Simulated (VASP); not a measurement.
# S (R-3m) in VASP: notebook

The runs below take S through single point, with PBE.

All numbers are computed with VASP 6.6.1; they aren't measurements. Logs are shortened: lines on timing, memory, paths and dates and some standing lists are left out, and cuts for length are marked.

**1. The cell of the first run**

It takes space group R-3m (No. 166, trigonal). The conventional cell has a = 3.899 Å, b = 3.899 Å, c = 11.252 Å, α = 90.00°, β = 90.00°, γ = 120.00°. S (site symmetry 3m) has 3 S at 2.32 Å within 3.1 Å.

**2. Single point, PBE**

Input file INCAR:

```
PREC = Accurate
ENCUT = 500
EDIFF = 1E-6
ISMEAR = 0
SIGMA = 0.1
LREAL = F
LASPH = T
NELM = 120
ALGO = Normal
ISIF = 2
LWAVE = F
LCHARG = F
GGA = PE
NBANDS = 13
GGA_COMPAT = F
```

Input file KPOINTS:

```
Automatic mesh
0
Gamma
  6 6 6
```

Input file POSCAR:

```
S
1.0
    1.9496551989      1.1256339539      3.7505339108
   -1.9496551989      1.1256339539      3.7505339108
    0.0000000000     -2.2512679078      3.7505339108
S
2
Direct
    0.1922555560      0.1922555560      0.1922555560
    0.8077444440      0.8077444440      0.8077444440
```

Potentials or basis: VASP PAW PBE potentials, release 64 (S).

Started as:

```
cat potpaw_PBE.64/S/POTCAR > POTCAR
mpirun -np 1 vasp_std > vasp.out
```

OUTCAR:

```text
PREC = Accurate
   ENCUT = 500
   EDIFF = 1E-6
   ISMEAR = 0
   LREAL = F
   LASPH = T
   NELM = 120
   ISIF = 2
   GGA = PE

 ion  position               nearest neighbor table
   1  0.192  0.192  0.192-   2 2.32   2 2.32   2 2.32
   2  0.808  0.808  0.808-   1 2.32   1 2.32   1 2.32

  LATTYP: Found a trigonal (rhomboedric) cell.
 ALAT       =     4.3743241545
 COS(alpha) =     0.6026953076

  Lattice vectors:

 A1 = (   1.9496551989,   1.1256339539,   3.7505339108)
 A2 = (  -1.9496551989,   1.1256339539,   3.7505339108)
 A3 = (   0.0000000000,  -2.2512679078,   3.7505339108)

Analysis of symmetry for initial positions (statically):
=====================================================================
 Subroutine PRICEL returns:
 Original cell was already a primitive cell.

 Routine SETGRP: Setting up the symmetry group for a
 trigonal (rhombohedral) supercell.

 Subroutine GETGRP returns: Found 12 space group operations
 (whereof 12 operations were pure point group operations)
 out of a pool of 12 trial point group operations.

The static configuration has the point symmetry D_3d.

Analysis of symmetry for dynamics (positions and initial velocities):
=====================================================================
 Subroutine PRICEL returns:
 Original cell was already a primitive cell.

 Routine SETGRP: Setting up the symmetry group for a
 trigonal (rhombohedral) supercell.

 Subroutine GETGRP returns: Found 12 space group operations
 (whereof 12 operations were pure point group operations)
 out of a pool of 12 trial point group operations.

The dynamic configuration has the point symmetry D_3d.

 Subroutine INISYM returns: Found 12 space group operations
 (whereof 12 operations are pure point group operations),
 and found     1 'primitive' translations

----------------------------------------------------------------------------------------

                                     Primitive cell

  volume of cell :      49.3855

  direct lattice vectors                    reciprocal lattice vectors
     1.949655199  1.125633954  3.750533911     0.256455603  0.148064712  0.088876235
    -1.949655199  1.125633954  3.750533911    -0.256455603  0.148064712  0.088876235
     0.000000000 -2.251267908  3.750533911     0.000000000 -0.296129423  0.088876235

  length of vectors
     4.374324155  4.374324155  4.374324155     0.309178946  0.309178946  0.309178946

  position of ions in fractional coordinates (direct lattice)
[... 89 lines left out ...]
   PSTRESS=    0.0 pullay stress
   NELECT =      12.0000    total number of electrons
   NUPDOWN=      -1.0000    fix difference up-down
   EMIN   =  10.00;   EMAX   =-10.00  energy-range for DOS
   EFERMI =   0.00;   METHOD = LEGACY
   ISMEAR =     0;   SIGMA  =   0.10  broadening in eV -4-tet -1-fermi 0-gaus
   EFERMI_NEDOS =   21; number of points for ismear=-14 and -15
   IALGO  =     38    algorithm
   IMIX   =      4    mixing-type and parameters
     AMIX     =   0.40;   BMIX     =  1.00
     AMIX_MAG =   1.60;   BMIX_MAG =  1.00
  volume/ion in A,a.u.               =      24.69       166.63
  Fermi-wavevector in a.u.,A,eV,Ry     =   1.021572  1.930490 14.199155  1.043608
  Thomas-Fermi vector in A             =   2.155204
   LORBIT       =      0    0 simple, 1 ext, 2 COOP (PROOUT), +10 PAW based schemes
   GGA     = PE    functional components
   LHFCALC =     F    Hartree Fock is set to
   AEXX    =    0.0000 exact exchange contribution
   IVDW    =     0    specifies the selected vdW correction
   LEPSILON=     F    determine dielectric tensor
   LRPA    =     F    only Hartree local field effects (RPA)
 non-spin polarized calculation
 Gauss-broadening in eV      SIGMA  =   0.10
  energy-cutoff  :      500.00
  volume of cell :       49.39
 maximum number of plane-waves:      1280
   NGX = 15   NGY = 15   NGZ = 15

 number of electron      12.0000001 magnetization

 Free energy of the ion-electron system (eV)
  ---------------------------------------------------
  ext. energy  EPLUGINS =         0.00000000
  ---------------------------------------------------
  free energy    TOTEN  =        -7.00810385 eV

  energy without entropy =       -7.00470987  energy(sigma->0) =       -7.00640686

 E-fermi :   3.3233     XC(G=0):  -8.5487

 val. band max:        3.2704632806   @ k =   0.0000   0.0000   0.0000
 cond. band min:       3.3463040080   @ k =   0.1667   0.1667   0.0000
 fundamental gap:      0.0758407274
 Fermi energy:         3.3232665577

 k-point     1 :       0.0000    0.0000    0.0000
  band No.  band energies     occupation
      1     -13.0350      2.00000
      2      -5.6531      2.00000
      3      -1.9009      2.00000
      4      -1.9009      2.00000
      5       0.2552      2.00000
      6       2.4898      2.00000
      7       3.2705      1.54479
      8       3.2705      1.54479
      9       8.6906      0.00000
     10      11.3083      0.00000
     11      11.3083      0.00000
     12      12.1590      0.00000
     13      13.9641      0.00000
[... 354 lines left out ...]
  band No.  band energies     occupation
      1     -11.2667      2.00000
      2      -9.3732      2.00000
      3      -3.4527      2.00000
      4      -1.3216      2.00000
      5       0.7232      2.00000
      6       2.2612      2.00000
      7       4.9225      0.00000
      8       6.2545      0.00000
      9       9.9362      0.00000
     10      11.2116      0.00000
     11      11.7621      0.00000
     12      13.7098      0.00000
     13      14.6808      0.00000

 [... further k-points ...]

------------------------ aborting loop because EDIFF is reached ----------------------------------------

  FORCE on cell =-STRESS in cart. coord.  units (eV):
  Direction    XX          YY          ZZ          XY          YZ          ZX
  --------------------------------------------------------------------------------------
  -------------------------------------------------------------------------------------
  Total       -0.0050886     -0.0050886      0.0067555     -0.0000000      0.0000000      0.0000000
  in kB       -0.1650872     -0.1650872      0.2191632     -0.0000000      0.0000000      0.0000000
  external PRESSURE =      -0.0370037 kB  Pullay stress =       0.0000000 kB

 VOLUME and BASIS-vectors are now :
 -----------------------------------------------------------------------------
  energy-cutoff  :      500.00
  volume of cell :       49.39
      direct lattice vectors                 reciprocal lattice vectors
     1.949655199  1.125633954  3.750533911     0.256455603  0.148064712  0.088876235
    -1.949655199  1.125633954  3.750533911    -0.256455603  0.148064712  0.088876235
     0.000000000 -2.251267908  3.750533911     0.000000000 -0.296129423  0.088876235

 POSITION                                       TOTAL-FORCE (eV/Angst)
 -----------------------------------------------------------------------------------
      0.00000      0.00000      2.16318         0.000000     -0.000000     -0.004002
      0.00000      0.00000      9.08842         0.000000      0.000000      0.004002
 -----------------------------------------------------------------------------------
    total drift:                                0.000000      0.000000     -0.000000

  FREE ENERGIE OF THE ION-ELECTRON SYSTEM (eV)
  ---------------------------------------------------
  free  energy   TOTEN  =        -7.0081038521 eV

  energy  without entropy=       -7.0047098666  energy(sigma->0) =       -7.00640686
```

stdout:

```text
POSCAR found type information on POSCAR S
 POSCAR found :  1 types and       2 ions
 scaLAPACK will be used
 LDA part: xc-table for (Slater+PW92), standard interpolation
 POSCAR, INCAR and KPOINTS ok, starting setup
 FFT: planning ... GRIDC
 FFT: planning ... GRID_SOFT
 FFT: planning ... GRID
 WAVECAR not read
 entering main loop
```

Wall time 22 s (1 thread of Intel Xeon 8259CL, shared host); peak memory 0.17 GiB.

Results:

```yaml
Free_energy: -7.0081 eV
Pressure: 0.0 GPa
Largest_force: 0.004 eV/Å
Band_gap_on_the_k_mesh: zero (bands 6 and 7 overlap by 0.91 eV)
```

Forces in eV/Å, atoms in the order of the input:
```
S    0.000  0.000 -0.004
S    0.000  0.000  0.004
```

Levels at points of the mesh, in eV from the Fermi level:
| k point | band 3 | band 4 | band 5 | band 6 | band 7 | band 8 | band 9 | band 10 |
| --- | --- | --- | --- | --- | --- | --- | --- | --- |
| (0.00, 0.00, 0.00) | -5.22 | -5.22 | -3.07 | -0.83 | -0.05 | -0.05 | 5.37 | 7.99 |
| (0.50, 0.00, 0.00) | -6.11 | -4.18 | -2.22 | -2.06 | 2.28 | 2.39 | 5.35 | 7.18 |
| (0.50, 0.50, 0.00) | -6.29 | -4.99 | -2.89 | -1.79 | 2.82 | 3.00 | 7.56 | 8.12 |
| (0.50, 0.50, 0.50) | -5.24 | -5.24 | -4.57 | -0.37 | -0.37 | 0.22 | 7.92 | 9.21 |

**3. Single point, PBE**

This run uses another cell than the first one, of 28.95 Å³/atom.

Input file INCAR:

```
SYSTEM = S
  PREC = Accurate
  ENCUT = 500
  EDIFF = 1E-6
  ISMEAR = 0
  SIGMA = 0.1
  LREAL = .FALSE.
  LASPH = .TRUE.
  NELM = 120
  ALGO = Normal
  ISIF = 2
  LWAVE = .FALSE.
  LCHARG = .TRUE.
  GGA = PE
  LELF = .TRUE.
  LVHAR = .TRUE.
  NBANDS = 13
  GGA_COMPAT = .FALSE.
```

Input file KPOINTS:

```
regular mesh
0
G
  6 6 6
  0 0 0
```

Input file POSCAR:

```
S
1.0
    2.0811871024      1.2015739338      3.8593119614
   -2.0811871024      1.2015739338      3.8593119614
    0.0000000000     -2.4031478676      3.8593119614
S
2
Direct
    0.2275400000      0.2275400000      0.2275400000
    0.7724600000      0.7724600000      0.7724600000
```

Potentials or basis: VASP PAW PBE potentials, release 64 (S).

Started as:

```
cat potpaw_PBE.64/S/POTCAR > POTCAR
mpirun -np 1 vasp_std > vasp.out
```

Wall time 33 s (1 thread of Intel Xeon 8259CL, shared host); peak memory 0.19 GiB.

The run converged. Its results:

* Free energy: -5.4860 eV
* Pressure: -11.0 GPa
* Largest force: 0.797 eV/Å
* Band gap on the k mesh: zero (bands 6 and 7 overlap by 1.16 eV)

Forces in eV/Å, atoms in the order of the input:
```
S    0.000  0.000 -0.797
S    0.000  0.000  0.797
```

Stress tensor (GPa, compression positive):
```
-10.14   0.00   0.00
  0.00 -10.14   0.00
  0.00   0.00 -12.66
```

Levels at points of the mesh, in eV from the Fermi level:
```
           k point  band 2  band 3  band 4  band 5  band 6  band 7  band 8  band 9  band 10  band 11
(0.00, 0.00, 0.00)  -10.10   -2.36   -2.36   -2.31    0.08    0.41    0.41    6.94     7.74     7.95
(0.50, 0.00, 0.00)  -11.62   -2.80   -2.63   -1.85   -1.05   -0.25   -0.03    8.35     8.73    10.19
(0.50, 0.50, 0.00)  -11.27   -4.25   -3.25   -3.17    0.75    1.17    1.74    5.92     9.53     9.98
(0.50, 0.50, 0.50)  -10.97   -2.14   -2.14   -1.88   -0.95   -0.41   -0.41    8.40     9.64    10.11
```

Caveat: the cell stands under tension.

The gap in the log of VASP goes by the Fermi energy; the results here count the filled bands.